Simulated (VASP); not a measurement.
## BaZn: single point with LDA

BaZn:

```xyz
4
Lattice="0.0000 4.0785 4.0785 4.0785 0.0000 4.0785 4.0785 4.0785 0.0000" Properties=species:S:1:pos:R:3 pbc="T T T"
Ba    0.0000    0.0000    0.0000
Ba    4.0785    4.0785    4.0785
Zn    2.0393    2.0393    2.0393
Zn    6.1178    6.1178    6.1178
```

```json
{
 "Program": "VASP 6.6.1",
 "Task": "single point",
 "Functional": "LDA",
 "Potentials or basis": "VASP PAW LDA potentials, release 64 (Ba_sv, Zn)",
 "Cutoff": "500 eV",
 "k mesh": "6 × 6 × 6",
 "Occupations": "fermi-dirac, width 0.0816 eV",
 "Spin": "no spin polarisation",
 "Dipole correction": "no",
 "Further INCAR settings": "ALGO = Normal; EDIFF = 1e-06; NBANDS = 30"
}
```

```
Pressure               : -2.2 GPa
Band gap on the k mesh : zero (bands 22 and 23 overlap by 2.02 eV)
```

Levels at points of the mesh, in eV from the Fermi level:
| k point | band 20 | band 21 | band 22 | band 23 | band 24 | band 25 |
| --- | --- | --- | --- | --- | --- | --- |
| (0.00, 0.00, 0.00) | -1.91 | -1.20 | -1.20 | -1.20 | 0.51 | 0.51 |
| (0.50, 0.00, 0.00) | -3.76 | 0.37 | 0.37 | 0.37 | 0.37 | 1.17 |
| (0.50, 0.50, 0.00) | -3.29 | -1.87 | 0.83 | 0.83 | 0.94 | 1.08 |

It took 62 s on 1 thread of Intel(R) Xeon(R) Processor (Emerald Rapids), with other jobs on the host, peak memory 0.24 GiB.

Caveat: spin-orbit coupling is left out, which moves the levels of the heavy elements.
